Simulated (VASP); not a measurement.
# Fe (Fm-3m) in VASP: further runs, part 2 of 2

VASP 6.6.1.

### Step 3. Single point, PBE, collinear spin, ferromagnetic start

INCAR reads:

```
SYSTEM = Fe
  PREC = Accurate
  ENCUT = 520
  EDIFF = 1E-6
  ISMEAR = -1
  SIGMA = 0.1
  LREAL = .FALSE.
  LASPH = .TRUE.
  NELM = 150
  ALGO = Normal
  ISIF = 2
  LWAVE = .FALSE.
  LCHARG = .FALSE.
  ISPIN = 2
  MAGMOM = 4 4
  LORBIT = 11
  LMAXMIX = 4
  GGA = PE
  NBANDS = 19
```

KPOINTS reads:

```
Automatic mesh
0
G
  14 14 7
  0 0 0
```

POSCAR reads:

```
Fe
1.0
    0.0000000000      1.7955000000      1.7955000000
    1.7955000000      0.0000000000      1.7955000000
    3.5910000000      3.5910000000      0.0000000000
Fe
2
Direct
    0.0000000000      0.0000000000      0.0000000000
    0.0000000000      0.0000000000      0.5000000000
```

Potentials or basis: VASP PAW PBE potentials, release 64 (Fe).

Run with:

```bash
cat potpaw_PBE.64/Fe/POTCAR > POTCAR
mpirun -np 1 vasp_std > vasp.out
```

OUTCAR:

```text
SYSTEM = Fe
   PREC = Accurate
   ENCUT = 520
   EDIFF = 1E-6
   ISMEAR = -1
   LREAL = .FALSE.
   LASPH = .TRUE.
   NELM = 150
   ISIF = 2
   ISPIN = 2
   LORBIT = 11
   GGA = PE

 ion  position               nearest neighbor table
   1  0.000  0.000  0.000-   2 2.54   2 2.54   2 2.54   2 2.54   2 2.54   2 2.54
   2  0.000  0.000  0.500-   1 2.54   1 2.54   1 2.54   1 2.54   1 2.54   1 2.54

  LATTYP: Found a trigonal (rhomboedric) cell.
 ALAT       =     4.3980588332
 COS(alpha) =     0.8333333333

  Lattice vectors:

 A1 = (   3.5910000000,   1.7955000000,  -1.7955000000)
 A2 = (   1.7955000000,   1.7955000000,  -3.5910000000)
 A3 = (   1.7955000000,   3.5910000000,  -1.7955000000)

Analysis of symmetry for initial positions (statically):
=====================================================================
 Subroutine PRICEL returns following result:

  LATTYP: Found a face centered cubic cell.
 ALAT       =     3.5910000000
[... 12 lines left out ...]
 Subroutine GETGRP returns: Found 12 space group operations
 (whereof 12 operations were pure point group operations)
 out of a pool of 12 trial point group operations.

The static configuration has the point symmetry D_3d.

Analysis of symmetry for dynamics (positions and initial velocities):
=====================================================================
 Subroutine PRICEL returns following result:

  LATTYP: Found a face centered cubic cell.
 ALAT       =     3.5910000000
[... 12 lines left out ...]
 Subroutine GETGRP returns: Found 12 space group operations
 (whereof 12 operations were pure point group operations)
 out of a pool of 12 trial point group operations.

The dynamic configuration has the point symmetry D_3d.

Analysis of structural, dynamic, and magnetic symmetry:
=====================================================================
 Subroutine PRICEL returns following result:

  LATTYP: Found a face centered cubic cell.
 ALAT       =     3.5910000000
[... 12 lines left out ...]
 Subroutine GETGRP returns: Found 12 space group operations
[... 162 lines left out ...]
  ---------------------------------------------------
  free energy    TOTEN  =       -16.19988415 eV

  energy without entropy =      -16.10404264  energy(sigma->0) =      -16.15196340

 E-fermi :   5.7730     XC(G=0): -12.9987

 val. band max:        5.7707930222   @ k =  -0.0714   0.0000   0.1429
 cond. band min:       5.7815016700   @ k =   0.3571   0.0000   0.0000
 fundamental gap:      0.0107086477
 Fermi energy:         5.7729961806

 spin component 1

 k-point     1 :       0.0000    0.0000    0.0000
  band No.  band energies     occupation
      1      -2.7263      1.00000
      2       0.8472      1.00000
      3       3.2282      1.00000
      4       3.2282      1.00000
      5       3.4064      1.00000
      6       3.4064      1.00000
[... 517 lines left out ...]
     18      26.5290      0.00000
     19      29.5784      0.00000

 [... further k-points ...]

 spin component 2

 k-point     1 :       0.0000    0.0000    0.0000
  band No.  band energies     occupation
      1      -2.4844      1.00000
      2       2.1745      1.00000
      3       5.6124      0.83286
      4       5.6125      0.83278
      5       5.6125      0.83277
      6       5.6420      0.78746
[... 517 lines left out ...]
     18      27.1437      0.00000
     19      30.0868      0.00000

 [... further k-points ...]

------------------------ aborting loop because EDIFF is reached ----------------------------------------

  FORCE on cell =-STRESS in cart. coord.  units (eV):
  Direction    XX          YY          ZZ          XY          YZ          ZX
  --------------------------------------------------------------------------------------
  -------------------------------------------------------------------------------------
  Total        0.7091874      0.7091874      0.7091874     -0.0000104      0.0000104      0.0000104
  in kB       49.0744422     49.0744422     49.0744422     -0.0007227      0.0007227      0.0007227
  external PRESSURE =      49.0744422 kB  Pullay stress =       0.0000000 kB

 VOLUME and BASIS-vectors are now :
 -----------------------------------------------------------------------------
  energy-cutoff  :      520.00
  volume of cell :       23.15
      direct lattice vectors                 reciprocal lattice vectors
     0.000000000  1.795500000  1.795500000    -0.278473963  0.278473963  0.278473963
     1.795500000  0.000000000  1.795500000     0.278473963 -0.278473963  0.278473963
     3.591000000  3.591000000  0.000000000     0.139236981  0.139236981 -0.139236981

 POSITION                                       TOTAL-FORCE (eV/Angst)
 -----------------------------------------------------------------------------------
      0.00000      0.00000      0.00000         0.000000      0.000000     -0.000000
      1.79550      1.79550      0.00000        -0.000000     -0.000000      0.000000
 -----------------------------------------------------------------------------------
    total drift:                               -0.000000     -0.000000     -0.000000

  FREE ENERGIE OF THE ION-ELECTRON SYSTEM (eV)
  ---------------------------------------------------
  free  energy   TOTEN  =       -16.1998841527 eV

  energy  without entropy=      -16.1040426443  energy(sigma->0) =      -16.15196340

 total charge

# of ion       s       p       d       tot
------------------------------------------
    1        0.487   0.528   6.216   7.231
    2        0.487   0.528   6.216   7.231
--------------------------------------------------
tot          0.974   1.056  12.433  14.463

 magnetization (x)

# of ion       s       p       d       tot
------------------------------------------
    1       -0.017  -0.047   2.496   2.431
    2       -0.017  -0.047   2.496   2.431
--------------------------------------------------
tot         -0.034  -0.094   4.991   4.863
```

OSZICAR:

```text
N       E                     dE             d eps       ncg     rms          rms(c)
DAV:   1     0.785729659967E+02    0.78573E+02   -0.77767E+03 11760   0.114E+03
DAV:   2    -0.136549851603E+02   -0.92228E+02   -0.82166E+02 10992   0.201E+02
DAV:   3    -0.171666365420E+02   -0.35117E+01   -0.33976E+01 12205   0.508E+01
DAV:   4    -0.171951895898E+02   -0.28553E-01   -0.28538E-01 12306   0.428E+00
DAV:   5    -0.171955000133E+02   -0.31042E-03   -0.31042E-03 12338   0.410E-01    0.170E+01
DAV:   6    -0.162944421735E+02    0.90106E+00   -0.59267E+00 11933   0.496E+01    0.716E+00
DAV:   7    -0.162280641700E+02    0.66378E-01   -0.54090E-01 12788   0.126E+01    0.482E+00
DAV:   8    -0.162135844201E+02    0.14480E-01   -0.16224E-02 13995   0.102E+00    0.197E+00
DAV:   9    -0.161992168159E+02    0.14368E-01   -0.46380E-03 16054   0.103E+00    0.553E-01
DAV:  10    -0.161999096714E+02   -0.69286E-03   -0.21637E-03 13774   0.690E-01    0.749E-02
DAV:  11    -0.161999025600E+02    0.71114E-05   -0.78505E-05 13860   0.104E-01    0.449E-02
DAV:  12    -0.161998849284E+02    0.17632E-04   -0.40542E-06 12289   0.221E-02    0.352E-02
DAV:  13    -0.161998841527E+02    0.77567E-06   -0.24631E-06 12252   0.176E-02
   1 F= -.16199884E+02 E0= -.16151963E+02  d E =-.958415E-01  mag=     4.8805
```

stdout:

```text
POSCAR found type information on POSCAR Fe
 POSCAR found :  1 types and       2 ions
 scaLAPACK will be used
 LDA part: xc-table for (Slater+PW92), standard interpolation
 -----------------------------------------------------------------------------
|                                                                             |
|           W    W    AA    RRRRR   N    N  II  N    N   GGGG   !!!           |
|           W    W   A  A   R    R  NN   N  II  NN   N  G    G  !!!           |
|           W    W  A    A  R    R  N N  N  II  N N  N  G       !!!           |
|           W WW W  AAAAAA  RRRRR   N  N N  II  N  N N  G  GGG   !            |
|           WW  WW  A    A  R   R   N   NN  II  N   NN  G    G                |
|           W    W  A    A  R    R  N    N  II  N    N   GGGG   !!!           |
|                                                                             |
|     Your reciprocal lattice and k-lattice belong to different lattice       |
|     classes:                                                                |
|                                                                             |
|        The reciprocal lattice is rhombohedral (trigonal),                   |
|        whereas your k-lattice is body-centered cubic.                       |
|                                                                             |
|     Results are often still useful ...                                      |
|                                                                             |
 -----------------------------------------------------------------------------

 POSCAR, INCAR and KPOINTS ok, starting setup
 FFT: planning ... GRIDC
 FFT: planning ... GRID_SOFT
 FFT: planning ... GRID
 WAVECAR not read
 entering main loop
```

It took 61 s on 1 thread of AMD EPYC 9R45 (Zen 5), shared host; peak memory 0.19 GiB.

What came out:

* Free energy: -16.1999 eV
* Pressure: 4.9 GPa
* Net moment: 4.88 μB per cell
* Site moments: Fe +2.43 μB
* Valence electrons inside the program's atomic spheres: Fe 7.23

Levels at points of the mesh, in eV from the Fermi level:
Spin up:
```
           k point  band 8  band 9  band 10  band 11  band 12  band 13  band 14  band 15
(0.00, 0.00, 0.00)   -1.33   -1.33    -0.35    -0.35    -0.09     6.42    20.77    22.16
(0.50, 0.00, 0.00)   -0.35   -0.09    -0.05    -0.05     2.62     6.42     9.68    14.50
```
Spin down:
| k point | band 1 | band 2 | band 3 | band 4 | band 5 | band 6 | band 7 | band 8 | band 9 | band 10 |
| --- | --- | --- | --- | --- | --- | --- | --- | --- | --- | --- |
| (0.00, 0.00, 0.00) | -8.26 | -3.60 | -0.16 | -0.16 | -0.16 | -0.13 | -0.13 | 0.06 | 1.52 | 1.52 |
| (0.50, 0.00, 0.00) | -3.60 | -3.37 | -2.62 | -0.13 | -0.13 | 0.06 | 2.35 | 2.35 | 2.47 | 2.49 |

Caveat: the cell stands under pressure.
